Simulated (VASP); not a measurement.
# VO2 in VASP: further runs, part 2 of 2

VASP 6.6.1. Earlier steps stand in the parts before.

### Step 3. Relaxation of shape and atoms at fixed volume, PBE+U, collinear spin, ferromagnetic start (9.83 Å³/atom)

This run uses another cell than the first one, of 9.83 Å³/atom.

The input, INCAR:

```
SYSTEM = VO2
PREC     = Accurate       ! precision mode
ENCUT    = 600            ! plane-wave cutoff, eV
EDIFF    = 1E-7           ! SCF threshold, eV
ISMEAR   = 0              ! smearing method
SIGMA    = 0.02           ! smearing width, eV
LREAL    = .False.        ! projectors in reciprocal space
LASPH    = .True.         ! aspherical terms in the spheres
NELM     = 200            ! most SCF steps
ALGO     = Normal         ! electronic algorithm
ISIF     = 4              ! what is computed and relaxed
LWAVE    = .False.        ! write WAVECAR
LCHARG   = .False.        ! write CHGCAR
ISPIN    = 2              ! spin polarisation
MAGMOM   = 0.95 0.95 0 0 0 0 ! initial moments
LORBIT   = 11             ! projections on sites
LMAXMIX  = 4              ! l up to which the mixer works
LDAU     = .True.         ! DFT+U
LDAUTYPE = 2            
LDAUL    = 2 -1           ! shell
LDAUU    = 3.25 0         ! U, eV
LDAUJ    = 0 0          
LDAUPRINT= 1            
GGA      = PE             ! functional
IBRION   = 2              ! ionic algorithm
NSW      = 50             ! ionic steps
EDIFFG   = -0.01          ! ionic threshold
GGA_COMPAT= .False.      
NELMIN   = 4            
KPAR     = 4
```

The input, KPOINTS:

```
regular mesh
0
Gamma
  6 10 6
  0 0 0
```

The input, POSCAR:

```
VO2
1.0
    4.4361183136      0.0000000000      0.0701948399
    0.0000000000      2.9950057729      0.0000000000
   -0.0700891637      0.0000000000      4.4361306312
V O
2 4
Direct
    0.0000000000      0.0000000000      0.0000000000
    0.5000000000      0.5000000000      0.5000000000
    0.7989779744      0.5000000000      0.2010270964
    0.2010220256      0.5000000000      0.7989729036
    0.7010194292      0.0000000000      0.7010258083
    0.2989805708      0.0000000000      0.2989741917
```

Potentials or basis: VASP PAW PBE potentials, release 64 (V_sv, O).

Launch:

```
$ cat potpaw_PBE.64/V_sv/POTCAR potpaw_PBE.64/O/POTCAR > POTCAR
$ mpirun -np 4 vasp_std > vasp.out
```

OUTCAR:

```text
SYSTEM = VO2
   PREC = Accurate
   ENCUT = 600
   EDIFF = 1E-7
   ISMEAR = 0
   LREAL = .False.
   LASPH = .True.
   NELM = 200
   ISIF = 4
   ISPIN = 2
   LORBIT = 11
   GGA = PE
   IBRION = 2
   NSW = 50
   EDIFFG = -0.01
   NELMIN = 4

 ion  position               nearest neighbor table
   1  0.000  0.000  0.000-   5 1.88   6 1.88   3 1.96   4 1.96   3 1.96   4 1.96
   2  0.500  0.500  0.500-   3 1.88   4 1.88   5 1.96   6 1.96   5 1.96   6 1.96
   3  0.799  0.500  0.201-   2 1.88   1 1.96   1 1.96
   4  0.201  0.500  0.799-   2 1.88   1 1.96   1 1.96
   5  0.701  0.000  0.701-   1 1.88   2 1.96   2 1.96
   6  0.299  0.000  0.299-   1 1.88   2 1.96   2 1.96

  LATTYP: Found a base centered orthorhombic cell.
 ALAT       =     6.2743367109
 B/A-ratio  =     1.0000238600
 C/A-ratio  =     0.4773422133

  Lattice vectors:

 A1 = (  -4.4361183136,   0.0000000000,  -0.0701948399)
 A2 = (  -0.0700891637,   0.0000000000,   4.4361306312)
 A3 = (   0.0000000000,   2.9950057729,   0.0000000000)

Analysis of symmetry for initial positions (statically):
=====================================================================
[... 1968 lines left out ...]
  Total        4.1668921      4.2532998      4.1670566      0.0000000      0.0000000      0.0022632
  in kB      113.2424262    115.5907038    113.2468972      0.0000000      0.0000000      0.0615066
  external PRESSURE =     114.0266758 kB  Pullay stress =       0.0000000 kB

 VOLUME and BASIS-vectors are now :
 -----------------------------------------------------------------------------
  energy-cutoff  :      600.00
  volume of cell :       58.95
      direct lattice vectors                 reciprocal lattice vectors
     4.434270218  0.000000000  0.070070431     0.225459886  0.000000000  0.003567018
     0.000000000  2.997504338  0.000000000     0.000000000  0.333610860  0.000000000
    -0.070155094  0.000000000  4.434280232    -0.003562714  0.000000000  0.225459377

 POSITION                                       TOTAL-FORCE (eV/Angst)
 -----------------------------------------------------------------------------------
      4.36412      2.99750      4.50435         0.000000      0.000000      0.000000
      2.18206      1.49875      2.25218         0.000000      0.000000      0.000000
      3.53009      1.49875      0.94613         0.004890      0.000000     -0.004738
      0.83403      1.49875      3.55822        -0.004890      0.000000      0.004738
      3.05810      2.99750      3.15639        -0.005861      0.000000     -0.006049
      1.30602      2.99750      1.34796         0.005861     -0.000000      0.006049
 -----------------------------------------------------------------------------------
    total drift:                                0.000000      0.000000      0.000000

  FREE ENERGIE OF THE ION-ELECTRON SYSTEM (eV)
  ---------------------------------------------------
  free  energy   TOTEN  =       -46.4962374976 eV

  energy  without entropy=      -46.4962374976  energy(sigma->0) =      -46.49623750

 reached required accuracy - stopping structural energy minimisation

 total charge

# of ion       s       p       d       tot
------------------------------------------
    1        2.293   6.348   2.783  11.424
    2        2.293   6.348   2.783  11.424
    3        1.568   3.514   0.000   5.081
    4        1.568   3.514   0.000   5.081
    5        1.568   3.514   0.000   5.081
    6        1.568   3.514   0.000   5.081
--------------------------------------------------
tot         10.857  26.751   5.566  43.173

 magnetization (x)

# of ion       s       p       d       tot
------------------------------------------
    1        0.015   0.013   1.033   1.061
    2        0.015   0.013   1.033   1.061
    3       -0.002  -0.042   0.000  -0.044
    4       -0.002  -0.042   0.000  -0.044
    5       -0.002  -0.042   0.000  -0.044
    6       -0.002  -0.042   0.000  -0.044
--------------------------------------------------
tot          0.022  -0.141   2.065   1.947
```

CONTCAR:

```text
VO2
   1.00000000000000
     4.4342702178628972    0.0000000000000000    0.0700704307739018
     0.0000000000000000    2.9975043376194228    0.0000000000000000
    -0.0701550941223521    0.0000000000000000    4.4342802317034051
  V               O
     2     4
Direct
     1.0000000000000000    1.0000000000000000    1.0000000000000000
     0.5000000000000000    0.5000000000000000    0.5000000000000000
     0.7992675063630428    0.5000000000000000    0.2007375644369576
     0.2007324936369573    0.5000000000000000    0.7992624355630424
     0.7007367898108370    1.0000000000000000    0.7007431689108372
     0.2992632101891630    1.0000000000000000    0.2992568310891627

  0.00000000E+00  0.00000000E+00  0.00000000E+00
  0.00000000E+00  0.00000000E+00  0.00000000E+00
  0.00000000E+00  0.00000000E+00  0.00000000E+00
  0.00000000E+00  0.00000000E+00  0.00000000E+00
  0.00000000E+00  0.00000000E+00  0.00000000E+00
  0.00000000E+00  0.00000000E+00  0.00000000E+00
```

Wall time 53 s (4 MPI ranks of Intel Xeon 6975P-C (Granite Rapids), shared host); peak memory 0.37 GiB.

What came out:

* Free energy: -46.4962 eV
* Energy gained by relaxing: 0.0 meV/atom
* Ionic steps: 2
* Pressure after relaxing: 11.4 GPa
* Largest force after relaxing: 0.008 eV/Å
* Band gap on the k mesh: 1.07 eV (least direct gap 1.29 eV)
* Net moment: 2.00 μB per cell
* Site moments: V +1.06; O -0.04 μB
* Valence electrons inside the program's atomic spheres: V 11.42; O 5.08

Forces in eV/Å, atoms in the order of the input:
```
V    0.000  0.000  0.000
V    0.000  0.000  0.000
O    0.005  0.000 -0.005
O   -0.005  0.000  0.005
O   -0.006  0.000 -0.006
O    0.006  0.000  0.006
```

Step by step:
| step | energy change (eV) | largest force (eV/Å) | pressure (GPa) | volume (Å³) |
| --- | --- | --- | --- | --- |
| 1 | 0.0000 | 0.0377 | 11.41 | 58.95 |
| 2 | -0.0003 | 0.0084 | 11.40 | 58.95 |

Final structure:
```
V O
1.0
     4.43427    0.00000    0.07007
     0.00000    2.99750    0.00000
    -0.07016    0.00000    4.43428
V O
2 4
Direct
  0.00000 0.00000 0.00000
  0.50000 0.50000 0.50000
  0.79927 0.50000 0.20074
  0.20073 0.50000 0.79926
  0.70074 0.00000 0.70074
  0.29926 0.00000 0.29926
```

Eigenvalues of the final occupation matrices:
| site | spin | trace | eigenvalues |
| --- | --- | --- | --- |
| site 1 d | 1 | 1.93 | 0.15 0.17 0.29 0.39 0.93 |
| site 1 d | 2 | 0.89 | 0.06 0.11 0.13 0.27 0.32 |
| site 2 d | 1 | 1.93 | 0.15 0.17 0.29 0.39 0.93 |
| site 2 d | 2 | 0.89 | 0.06 0.11 0.13 0.27 0.32 |

A k mesh can miss the band edges. The state reached can hang on the start; a lower one may exist.
